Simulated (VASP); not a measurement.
The system is Cd.

```
Cd
1.0
     1.60803    0.92840    2.44929
    -1.60803    0.92840    2.44929
     0.00000   -1.85679    2.44929
Cd
1
Cartesian
  0.0000 0.0000 0.0000
```

```yaml
Program: VASP 6.6.1
Task: relaxation of cell and atoms
Functional: PBE
Potentials_or_basis: VASP PAW PBE potentials, release 64 (Cd)
Cutoff: 600 eV
k_mesh: 12 × 12 × 12
Occupations: gaussian, width 0.1 eV
Spin: no spin polarisation
```

At the start: pressure 2.2 GPa; volume 21.94 Å³/atom.

Q: How do energy, volume and symmetry change on relaxing?

A: Over 6 steps the energy falls by 12.8 meV/atom and the volume is 23.21 Å³/atom (+5.8 %); space group R-3m (No. 166, to 0.1 Å) before and after.

The path:
| step | energy change (eV) | largest force (eV/Å) | pressure (GPa) | volume (Å³) |
| --- | --- | --- | --- | --- |
| 1 | 0.0000 | 0.0000 | 2.19 | 21.94 |
| 2 | -0.0075 | 0.0000 | 0.16 | 22.90 |
| 3 | -0.0076 | 0.0000 | -0.16 | 23.09 |
| 4 | -0.0091 | 0.0000 | -0.11 | 23.12 |
| 5 | -0.0127 | 0.0000 | -0.15 | 23.19 |
| 6 | -0.0128 | 0.0000 | -0.03 | 23.21 |

Final structure:
```
CELL_PARAMETERS angstrom
1.67149 0.96504 2.39829
-1.67149 0.96504 2.39829
0.00000 -1.93007 2.39829
ATOMIC_POSITIONS crystal
Cd 0.00000 0.00000 0.00000
```

A run of the PBE cell relaxation behind this took 61 s of wall time on one MPI rank of Intel Xeon 6975P-C (Granite Rapids). Launch command: `mpirun -np 1 vasp_std > vasp.out`. The host was shared with other jobs.
